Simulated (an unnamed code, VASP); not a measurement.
# Ru: VASP beside the unnamed code

```
Ru
1.0
     2.81403    0.00000    0.00000
    -1.40702    2.43702    0.00000
     0.00000    0.00000    4.11062
Ru
2
Direct
  0.33333 0.66667 0.25000
  0.66667 0.33333 0.75000
```

Change from the starting cell: strain +0.040 along x and y, -0.040 along z, atoms carried along.

Alike in both runs: task single point; functional PBEsol; k mesh 24 × 24 × 12; occupations gaussian, width 0.15 eV; no spin polarisation.

|  | VASP | unnamed code |
| --- | --- | --- |
| version | VASP 6.6.1 | unnamed code |
| potentials or method | VASP PAW PBE potentials, release 64 (Ru_pv) | scalar-relativistic, plane waves, PAW |
| plane-wave cutoff (eV) | 520 | 420 |
| valence electrons in the cell | 28 | 32 |

The unnamed code gave:

```
gap on the k mesh at the Fermi level (eV)                     : none
pressure (GPa)                                                : -14.2
traceless stress, the component that is largest in VASP (GPa) : 18.83
```

Question: What did VASP give for the same quantities?

Answer: gap on the k mesh at the Fermi level (eV): none; pressure (GPa): -14.3; traceless stress, the component that is largest in VASP (GPa): 18.82.

VASP's potentials were made for PBE, not for PBEsol. A gap of «none» marks a metal or a gap that the smearing closes. VASP's potentials hold 28 valence electrons a cell and the unnamed code's 32, so a difference there can come from the potentials and not from the codes.

Cost of the runs:

- unnamed code: 9 s of wall time on 1 thread of an Intel Xeon Platinum 8488C (Sapphire Rapids), started by `dft run input.yaml --threads 1 --pin off --max-ram 2560MiB --backend cpu --events-out ev --progress --plain --runs-dir out`.

Each time is that of a single run on a host shared with other jobs, which can slow it. A time includes anything else that the run computed. The unnamed code was a development build. These times show the scale of the cost.
